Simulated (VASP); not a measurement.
Set up this calculation in VASP 6.6.1, as the native input.

```yaml
Task: single point
Functional: r2SCAN
Potentials_or_basis: VASP PAW PBE potentials, release 64 (Cd_sv_GW, O)
Cutoff: 770 eV
k_mesh: 8 × 8 × 8
Occupations: fermi-dirac, width 0.02 eV
Spin: no spin polarisation
Dipole_correction: no
Further_INCAR_settings: ALGO = Normal; EDIFF = 1e-06; NBANDS = 20
```

CdO:

```
Cd O
1.0
     0.00000    2.39915    2.39915
     2.39915    0.00000    2.39915
     2.39915    2.39915    0.00000
Cd O
1 1
Direct
  0.00000 0.00000 0.00000
  0.50000 0.50000 0.50000
```

The input as run:

POSCAR

```
CdO
1.0
    0.0000000000      2.3991503795      2.3991503795
    2.3991503795      0.0000000000      2.3991503795
    2.3991503795      2.3991503795      0.0000000000
Cd O
1 1
Direct
    0.0000000000      0.0000000000      0.0000000000
    0.5000000000      0.5000000000      0.5000000000
```

INCAR.step1

```
  PREC = Accurate
  ENCUT = 770
  ISMEAR = -1
  SIGMA = 0.02
  LREAL = False
  LASPH = True
  NELM = 120
  NBANDS = 20
  GGA = PE
  ALGO = Normal
  EDIFF = 1E-5
  LWAVE = True
  LCHARG = False
  GGA_COMPAT = False
```

INCAR.step2

```
  PREC = Accurate
  ENCUT = 770
  EDIFF = 1E-6
  ISMEAR = -1
  SIGMA = 0.02
  LREAL = False
  LASPH = True
  NELM = 120
  ALGO = Normal
  ISIF = 2
  LWAVE = False
  LCHARG = False
  METAGGA = R2SCAN
  LMIXTAU = True
  NBANDS = 20
  ISTART = 1
  GGA_COMPAT = False
```

KPOINTS

```
regular mesh
0
Gamma
  8 8 8
```

Potentials or basis: VASP PAW PBE potentials, release 64 (Cd_sv_GW, O).

The run is started by

```console
$ cat potpaw_PBE.64/Cd_sv_GW/POTCAR potpaw_PBE.64/O/POTCAR > POTCAR
$ cp INCAR.step1 INCAR
$ mpirun -np 1 vasp_std > vasp.out
$ cp INCAR.step2 INCAR
$ mpirun -np 1 vasp_std > vasp.out
```

It gave:

- Pressure: -7.9 GPa
- Band gap on the k mesh: zero (bands 13 and 14 overlap by 0.02 eV)

Caveat: the cell stands under tension; semilocal functionals underestimate gaps, and a narrow one can read as zero; the PAW data sets were made with another functional, which shifts forces and pressure a little.

Wall time 81 s on 1 thread of Intel(R) Xeon(R) Platinum 8259CL CPU @ 2.50GHz (Skylake/Cascade Lake), on a shared host, peak memory 0.21 GiB.
